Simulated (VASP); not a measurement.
# Rh (P6_3/mmc) in VASP: a series of runs

The runs below take Rh through single point, with LDA.

Everything below comes from runs of VASP 6.6.1. Logs are shortened: lines on timing, memory, paths and dates and some standing lists are left out, and cuts for length are marked.

### 1 The cell of the first run

The structure is hexagonal, space group P6_3/mmc (No. 194). The conventional cell has a = 2.664 Å, b = 2.664 Å, c = 4.309 Å, α = 90.00°, β = 90.00°, γ = 120.00°. Within 3.5 Å of Rh (site symmetry -6m2) lie 12 Rh at 2.65 to 2.66 Å.

This isn't the form of Rh at room conditions, which is fcc.

### 2 Single point, LDA

The input, INCAR:

```
ALGO     = Normal         # electronic algorithm
EDIFF    = 1E-6           # SCF threshold, eV
ENCUT    = 520            # plane-wave cutoff, eV
ISIF     = 2              # what is computed and relaxed
ISMEAR   = 0              # smearing method
LASPH    = True           # aspherical terms in the spheres
LCHARG   = False          # write CHGCAR
LREAL    = False          # projectors in reciprocal space
LWAVE    = False          # write WAVECAR
NBANDS   = 22             # bands
NELM     = 60             # most SCF steps
PREC     = Accurate       # precision mode
SIGMA    = 0.1            # smearing width, eV
```

The input, KPOINTS:

```
k-points
0
Gamma
  12 12 4
```

The input, POSCAR:

```
Rh
1.0
    2.6644120651      0.0000000000      0.0000000000
   -1.3322060325      2.3074485345      0.0000000000
    0.0000000000      0.0000000000      4.3092914830
Rh
2
Direct
    0.6666666667      0.3333333333      0.7500000000
    0.3333333333      0.6666666667      0.2500000000
```

Potentials or basis: VASP PAW LDA potentials, release 64 (Rh_pv).

Started as:

```sh
> cat potpaw_LDA.64/Rh_pv/POTCAR > POTCAR
> mpirun -np 1 vasp_std > vasp.out
```

OUTCAR:

```text
EDIFF = 1E-6
   ENCUT = 520
   ISIF = 2
   ISMEAR = 0
   LASPH = True
   LREAL = False
   NELM = 60
   PREC = Accurate

 ion  position               nearest neighbor table
   1  0.667  0.333  0.750-   2 2.65   2 2.65   2 2.65   2 2.65   2 2.65   2 2.65
   2  0.333  0.667  0.250-   1 2.65   1 2.65   1 2.65   1 2.65   1 2.65   1 2.65

  LATTYP: Found a hexagonal cell.
 ALAT       =     2.6644120651
 C/A-ratio  =     1.6173517375

  Lattice vectors:

 A1 = (   2.6644120651,   0.0000000000,   0.0000000000)
 A2 = (  -1.3322060325,   2.3074485345,   0.0000000000)
 A3 = (   0.0000000000,   0.0000000000,   4.3092914830)

Analysis of symmetry for initial positions (statically):
=====================================================================
 Subroutine PRICEL returns:
 Original cell was already a primitive cell.

 Routine SETGRP: Setting up the symmetry group for a
 hexagonal supercell.

 Subroutine GETGRP returns: Found 24 space group operations
 (whereof 12 operations were pure point group operations)
 out of a pool of 24 trial point group operations.

The static configuration has the point symmetry D_3d.
 The point group associated with its full space group is D_6h.

Analysis of symmetry for dynamics (positions and initial velocities):
=====================================================================
 Subroutine PRICEL returns:
 Original cell was already a primitive cell.

 Routine SETGRP: Setting up the symmetry group for a
 hexagonal supercell.

 Subroutine GETGRP returns: Found 24 space group operations
 (whereof 12 operations were pure point group operations)
 out of a pool of 24 trial point group operations.

The dynamic configuration has the point symmetry D_3d.
 The point group associated with its full space group is D_6h.

 Subroutine INISYM returns: Found 24 space group operations
 (whereof 12 operations are pure point group operations),
 and found     1 'primitive' translations

----------------------------------------------------------------------------------------

                                     Primitive cell

  volume of cell :      26.4935

  direct lattice vectors                    reciprocal lattice vectors
     2.664412065  0.000000000  0.000000000     0.375317322  0.216689557  0.000000000
    -1.332206033  2.307448535  0.000000000     0.000000000  0.433379113  0.000000000
     0.000000000  0.000000000  4.309291483     0.000000000  0.000000000  0.232056709

  length of vectors
     2.664412065  2.664412065  4.309291483     0.433379113  0.433379113  0.232056709

  position of ions in fractional coordinates (direct lattice)
     0.666666667  0.333333333  0.750000000
     0.333333333  0.666666667  0.250000000

  ion indices of the primitive-cell ions
   primitive index   ion index
                 1           1
                 2           2

----------------------------------------------------------------------------------------

 KPOINTS: k-points

Automatic generation of k-mesh.
 Grid dimensions read from file:
 generate k-points for:   12   12    4

 Generating k-lattice:

  Cartesian coordinates                     Fractional coordinates (reciprocal lattice)
     0.031276443  0.018057463  0.000000000     0.083333333  0.000000000  0.000000000
     0.000000000  0.036114926  0.000000000     0.000000000  0.083333333  0.000000000
     0.000000000  0.000000000  0.058014177     0.000000000  0.000000000  0.250000000

  Length of vectors
     0.036114926  0.036114926  0.058014177

  Shift w.r.t. Gamma in fractional coordinates (k-lattice)
     0.000000000  0.000000000  0.000000000

 Subroutine IBZKPT returns following result:
 ===========================================

 Found     57 irreducible k-points:

 Following reciprocal coordinates:
            Coordinates               Weight
  0.000000  0.000000  0.000000      1.000000
  0.083333  0.000000  0.000000      6.000000
  0.166667 -0.000000  0.000000      6.000000
  0.250000  0.000000  0.000000      6.000000
  0.333333 -0.000000  0.000000      6.000000
  0.416667 -0.000000  0.000000      6.000000
[... 16 lines left out ...]
  0.250000  0.000000  0.250000     12.000000
  0.333333 -0.000000  0.250000     12.000000
 [... further k-points ...]
   k-points           NKPTS =     57   k-points in BZ     NKDIM =     57   number of bands    NBANDS=     22
   number of dos      NEDOS =    301   number of ions     NIONS =      2
   total plane-waves  NPLWV =  12800
   dimension x,y,z NGX =    20 NGY =   20 NGZ =   32
   dimension x,y,z NGXF=    40 NGYF=   40 NGZF=   64
   ions per type =               2
   NGX,Y,Z   is equivalent  to a cutoff of  12.48, 12.48, 12.35 a.u.
   NGXF,Y,Z  is equivalent  to a cutoff of  24.96, 24.96, 24.69 a.u.
 SYSTEM =  unknown system
   PREC   = accura    normal or accurate (medium, high low for compatibility)
   ISTART =      0    job   : 0-new  1-cont  2-samecut
   ICHARG =      2    charge: 1-file 2-atom 10-const
   ISPIN  =      1    spin polarized calculation?
   LNONCOLLINEAR =      F non collinear calculations
   LSORBIT =      F    spin-orbit coupling
   LASPH  =      T    aspherical Exc in radial PAW
   ENCUT  =  520.0 eV  38.22 Ry    6.18 a.u.   4.95  4.95  8.01*2*pi/ulx,y,z
   NELM   =     60;   NELMIN=  2; NELMDL= -5     # of ELM steps
   EDIFF  = 0.1E-05   stopping-criterion for ELM
   LREAL  =      F    real-space projection
   EDIFFG = 0.1E-04   stopping-criterion for IOM
   NSW    =      0    number of steps for IOM
   IBRION =     -1    ionic relax: 0-MD 1-quasi-New 2-CG
   NFREE  =      0    steps in history (QN), initial steepest desc. (CG)
   ISIF   =      2    stress and relaxation
   ISYM   =      2    0-nonsym 1-usesym 2-fastsym
   POTIM  = 0.5000    time-step for ionic-motion
   TEBEG  =    0.0;   TEEND  =   0.0 temperature during run
   PSTRESS=    0.0 pullay stress
   NELECT =      30.0000    total number of electrons
   NUPDOWN=      -1.0000    fix difference up-down
   EMIN   =  10.00;   EMAX   =-10.00  energy-range for DOS
   EFERMI =   0.00;   METHOD = LEGACY
   ISMEAR =     0;   SIGMA  =   0.10  broadening in eV -4-tet -1-fermi 0-gaus
   EFERMI_NEDOS =   21; number of points for ismear=-14 and -15
   IALGO  =     38    algorithm
   IMIX   =      4    mixing-type and parameters
     AMIX     =   0.40;   BMIX     =  1.00
     AMIX_MAG =   1.60;   BMIX_MAG =  1.00
  volume/ion in A,a.u.               =      13.25        89.39
  Fermi-wavevector in a.u.,A,eV,Ry     =   1.706353  3.224539 39.615264  2.911640
  Thomas-Fermi vector in A             =   2.785405
   LORBIT       =      0    0 simple, 1 ext, 2 COOP (PROOUT), +10 PAW based schemes
   GGA     = CA    functional components
   LHFCALC =     F    Hartree Fock is set to
   AEXX    =    0.0000 exact exchange contribution
   IVDW    =     0    specifies the selected vdW correction
   LEPSILON=     F    determine dielectric tensor
   LRPA    =     F    only Hartree local field effects (RPA)
 non-spin polarized calculation
 Gauss-broadening in eV      SIGMA  =   0.10
  energy-cutoff  :      520.00
  volume of cell :       26.49
 maximum number of plane-waves:       732
 NGX is ok and might be reduce to    20

 number of electron      29.9999996 magnetization

 Free energy of the ion-electron system (eV)
  ---------------------------------------------------
  ext. energy  EPLUGINS =         0.00000000
  ---------------------------------------------------
  free energy    TOTEN  =       -17.33237069 eV

  energy without entropy =      -17.32299325  energy(sigma->0) =      -17.32768197

 E-fermi :  12.4849     XC(G=0): -14.5889

 val. band max:       12.4734000307   @ k =   0.5000   0.0000   0.2500
 cond. band min:      12.4950041650   @ k =   0.2500   0.1667   0.0000
 fundamental gap:      0.0216041344
 Fermi energy:        12.4849132939

 k-point     1 :       0.0000    0.0000    0.0000
  band No.  band energies     occupation
      1     -34.6732      2.00000
      2     -33.9270      2.00000
      3     -33.9270      2.00000
      4     -33.8053      2.00000
      5     -33.8041      2.00000
      6     -33.8041      2.00000
[... 14 lines left out ...]
     21      30.5998      0.00000
     22      31.3017      0.00000

 k-point     2 :       0.0833    0.0000    0.0000
  band No.  band energies     occupation
      1     -34.6546      2.00000
      2     -33.9693      2.00000
      3     -33.9407      2.00000
      4     -33.8481      2.00000
      5     -33.8130      2.00000
      6     -33.8108      2.00000
[... 14 lines left out ...]
     21      30.8929      0.00000
     22      31.5472      0.00000

 k-point     3 :       0.1667   -0.0000    0.0000
  band No.  band energies     occupation
      1     -34.6013      2.00000
      2     -34.0851      2.00000
      3     -33.9772      2.00000
      4     -33.9661      2.00000
      5     -33.8364      2.00000
      6     -33.8297      2.00000
[... 14 lines left out ...]
     21      31.3420      0.00000
     22      31.4286      0.00000

 k-point     4 :       0.2500    0.0000    0.0000
  band No.  band energies     occupation
      1     -34.5210      2.00000
      2     -34.2434      2.00000
      3     -34.1228      2.00000
      4     -34.0253      2.00000
      5     -33.8756      2.00000
      6     -33.8569      2.00000
[... 14 lines left out ...]
     21      29.7748      0.00000
     22      29.9278      0.00000

 k-point     5 :       0.3333   -0.0000    0.0000
  band No.  band energies     occupation
      1     -34.4267      2.00000
      2     -34.4017      2.00000
      3     -34.2745      2.00000
      4     -34.0719      2.00000
      5     -33.9287      2.00000
      6     -33.8852      2.00000
[... 14 lines left out ...]
     21      27.7677      0.00000
     22      28.4952      0.00000

 k-point     6 :       0.4167   -0.0000    0.0000
  band No.  band energies     occupation
      1     -34.5172      2.00000
      2     -34.3829      2.00000
      3     -34.3390      2.00000
      4     -34.1053      2.00000
      5     -33.9862      2.00000
      6     -33.9063      2.00000
[... 14 lines left out ...]
     21      26.2809      0.00000
     22      27.4380      0.00000

 k-point     7 :       0.5000    0.0000    0.0000
  band No.  band energies     occupation
      1     -34.5594      2.00000
      2     -34.4221      2.00000
      3     -34.2977      2.00000
      4     -34.1174      2.00000
      5     -34.0163      2.00000
      6     -33.9142      2.00000
[... 324 lines left out ...]
      6     -33.8222      2.00000
[... 14 lines left out ...]
     21      30.0089      0.00000
     22      31.9093      0.00000

 k-point    21 :       0.0833    0.0000    0.2500
  band No.  band energies     occupation
      1     -34.5389      2.00000
      2     -33.9639      2.00000
      3     -33.9471      2.00000
      4     -33.9218      2.00000
      5     -33.8436      2.00000
      6     -33.8299      2.00000
[... 14 lines left out ...]
     21      30.2694      0.00000
     22      32.0287      0.00000

 k-point    22 :       0.1667   -0.0000    0.2500
  band No.  band energies     occupation
      1     -34.5091      2.00000
      2     -34.0676      2.00000
      3     -34.0402      2.00000
      4     -33.9558      2.00000
      5     -33.8778      2.00000
      6     -33.8514      2.00000
[... 14 lines left out ...]
     21      30.4979      0.00000
     22      30.7062      0.00000

 k-point    23 :       0.2500    0.0000    0.2500
  band No.  band energies     occupation
      1     -34.4835      2.00000
      2     -34.2174      2.00000
      3     -34.1568      2.00000
      4     -34.0009      2.00000
      5     -33.9073      2.00000
      6     -33.8818      2.00000
[... 14 lines left out ...]
     21      29.4745      0.00000
     22      30.7033      0.00000

 k-point    24 :       0.3333   -0.0000    0.2500
  band No.  band energies     occupation
      1     -34.5123      2.00000
      2     -34.3632      2.00000
      3     -34.2150      2.00000
      4     -34.0449      2.00000
      5     -33.9400      2.00000
      6     -33.9128      2.00000
[... 14 lines left out ...]
     21      27.9016      0.00000
     22      28.9541      0.00000

 [... further k-points ...]

------------------------ aborting loop because EDIFF is reached ----------------------------------------

  FORCE on cell =-STRESS in cart. coord.  units (eV):
  Direction    XX          YY          ZZ          XY          YZ          ZX
  --------------------------------------------------------------------------------------
  -------------------------------------------------------------------------------------
  Total        0.1552424      0.1552424      0.1599124      0.0000000      0.0000000      0.0000000
  in kB        9.3881872      9.3881872      9.6705978      0.0000000      0.0000000      0.0000000
  external PRESSURE =       9.4823241 kB  Pullay stress =       0.0000000 kB

 VOLUME and BASIS-vectors are now :
 -----------------------------------------------------------------------------
  energy-cutoff  :      520.00
  volume of cell :       26.49
      direct lattice vectors                 reciprocal lattice vectors
     2.664412065  0.000000000  0.000000000     0.375317322  0.216689557  0.000000000
    -1.332206033  2.307448535  0.000000000     0.000000000  0.433379113  0.000000000
     0.000000000  0.000000000  4.309291483     0.000000000  0.000000000  0.232056709

 POSITION                                       TOTAL-FORCE (eV/Angst)
 -----------------------------------------------------------------------------------
      1.33221      0.76915      3.23197        -0.000000      0.000000      0.000000
     -0.00000      1.53830      1.07732         0.000000      0.000000      0.000000
 -----------------------------------------------------------------------------------
    total drift:                               -0.000000      0.000000     -0.000000

  FREE ENERGIE OF THE ION-ELECTRON SYSTEM (eV)
  ---------------------------------------------------
  free  energy   TOTEN  =       -17.3323706928 eV

  energy  without entropy=      -17.3229932494  energy(sigma->0) =      -17.32768197
```

It took 8.7 s on 1 thread of Intel Xeon 6975P-C (Granite Rapids), shared host; peak memory 0.14 GiB.

What came out:

```
Free energy            : -17.3324 eV
Pressure               : 0.9 GPa
Band gap on the k mesh : zero (bands 15 and 16 overlap by 2.59 eV)
```

Caveat: the k points lie up to 0.36 Å⁻¹ apart, too coarse for converged energies and pressures of a metal.

### 3 Single point, LDA

This run uses another cell than the first one, of 13.32 Å³/atom.

The input, INCAR:

```
SYSTEM = Rh
PREC     = Accurate       ! precision mode
ENCUT    = 520            ! plane-wave cutoff, eV
EDIFF    = 1E-6           ! SCF threshold, eV
ISMEAR   = -1             ! smearing method
SIGMA    = 0.15           ! smearing width, eV
LREAL    = .False.        ! projectors in reciprocal space
LASPH    = .True.         ! aspherical terms in the spheres
NELM     = 100            ! most SCF steps
ALGO     = Fast           ! electronic algorithm
ISIF     = 2              ! what is computed and relaxed
LWAVE    = .False.        ! write WAVECAR
LCHARG   = .False.        ! write CHGCAR
NBANDS   = 22             ! bands
```

The input, KPOINTS:

```
Automatic mesh
0
Gamma
  18 18 10
  0 0 0
```

The input, POSCAR:

```
Rh
1.0
    2.6723219420      0.0000000000      0.0000000000
   -1.3361609710      2.3142986889      0.0000000000
    0.0000000000      0.0000000000      4.3062491848
Rh
2
Direct
    0.6666666667      0.3333333333      0.7500000000
    0.3333333333      0.6666666667      0.2500000000
```

Potentials or basis: VASP PAW LDA potentials, release 64 (Rh_pv).

Started as:

```sh
> cat potpaw_LDA.64/Rh_pv/POTCAR > POTCAR
> mpirun -np 1 vasp_std > vasp.out
```

It took 36 s on 1 thread of Intel Xeon 6975P-C (Granite Rapids), shared host; peak memory 0.2 GiB.

Results (log left out):

```
Free energy            : -17.3997 eV
Pressure               : 0.9 GPa
Band gap on the k mesh : zero (bands 15 and 16 overlap by 2.58 eV)
```

Levels at points of the mesh, in eV from the Fermi level:
```
           k point  band 13  band 14  band 15  band 16  band 17  band 18
(0.00, 0.00, 0.00)    -2.64    -2.03    -2.03     0.17     0.17     0.70
(0.50, 0.00, 0.00)    -2.29     0.46     0.72     0.80     3.14     5.29
(0.00, 0.00, 0.50)    -3.33    -3.33    -0.44    -0.44    -0.44    -0.44
(0.50, 0.00, 0.50)    -0.33    -0.33     0.66     0.66     2.71     2.71
```

### 4 Single point, LDA (13.58 Å³/atom)

This run uses another cell than the first one, of 13.58 Å³/atom.

The input, INCAR:

```
PREC = Accurate ; ENCUT = 520
EDIFF = 1E-7 ; ISMEAR = -1
SIGMA = 0.15 ; LREAL = False
LASPH = True ; NELM = 100
ALGO = Fast ; ISIF = 2
LWAVE = False ; LCHARG = True
GGA = CA ; LELF = True
LVHAR = True ; NBANDS = 22
```

The input, KPOINTS:

```
Automatic mesh
0
Gamma
  18 18 10
```

The input, POSCAR:

```
Rh
1.0
    2.6906588845      0.0000000000      0.0000000000
   -1.3453294422      2.3301789469      0.0000000000
    0.0000000000      0.0000000000      4.3327097774
Rh
2
Direct
    0.6666666667      0.3333333333      0.7500000000
    0.3333333333      0.6666666667      0.2500000000
```

Started as:

```sh
> cat potpaw_LDA.64/Rh_pv/POTCAR > POTCAR
> mpirun -np 1 vasp_std > vasp.out
```

Wall time 41 s (1 thread of Intel Xeon 6975P-C (Granite Rapids), shared host); peak memory 0.2 GiB.

The run converged. Its results:

```yaml
Free_energy: -17.3932 eV
Pressure: -5.0 GPa
Band_gap_on_the_k_mesh: zero (bands 15 and 16 overlap by 2.50 eV)
```

Levels at points of the mesh, in eV from the Fermi level:
| k point | band 12 | band 13 | band 14 | band 15 | band 16 | band 17 | band 18 | band 19 |
| --- | --- | --- | --- | --- | --- | --- | --- | --- |
| (0.00, 0.00, 0.00) | -2.56 | -2.56 | -1.97 | -1.97 | 0.16 | 0.16 | 0.73 | 8.78 |
| (0.50, 0.00, 0.00) | -2.27 | -2.22 | 0.44 | 0.69 | 0.77 | 3.07 | 5.18 | 10.37 |
| (0.00, 0.00, 0.50) | -3.22 | -3.22 | -3.22 | -0.42 | -0.42 | -0.42 | -0.42 | 14.92 |
| (0.50, 0.00, 0.50) | -1.72 | -0.31 | -0.31 | 0.64 | 0.64 | 2.68 | 2.68 | 9.41 |

Caveat: the cell stands under tension.

### 5 Summary

| cell | k mesh | smearing | gap on the mesh (eV) | pressure (GPa) |
| --- | --- | --- | --- | --- |
| a = 2.664, b = 2.664, c = 4.309 Å, angles 90.0, 90.0, 120.0°, 2 atoms | 12 × 12 × 4 | gaussian 0.1 eV | none | 0.9 |
| a = 2.672, b = 2.672, c = 4.306 Å, angles 90.0, 90.0, 120.0°, 2 atoms | 18 × 18 × 10 | fermi-dirac 0.15 eV | none | 0.9 |
| a = 2.691, b = 2.691, c = 4.333 Å, angles 90.0, 90.0, 120.0°, 2 atoms | 18 × 18 × 10 | fermi-dirac 0.15 eV | none | -5.0 |

Alike in all rows: task single point; level LDA; potentials or basis VASP PAW LDA potentials, release 64 (Rh_pv); no spin polarisation; cutoff (eV) 520.

Caveats: some runs use coarse meshes; the cell stands under tension (at least some runs).

Total energies depend on the potentials used, so only differences within one code and one set of settings carry meaning.

The gap in the log of VASP goes by the Fermi energy; the results here count the filled bands.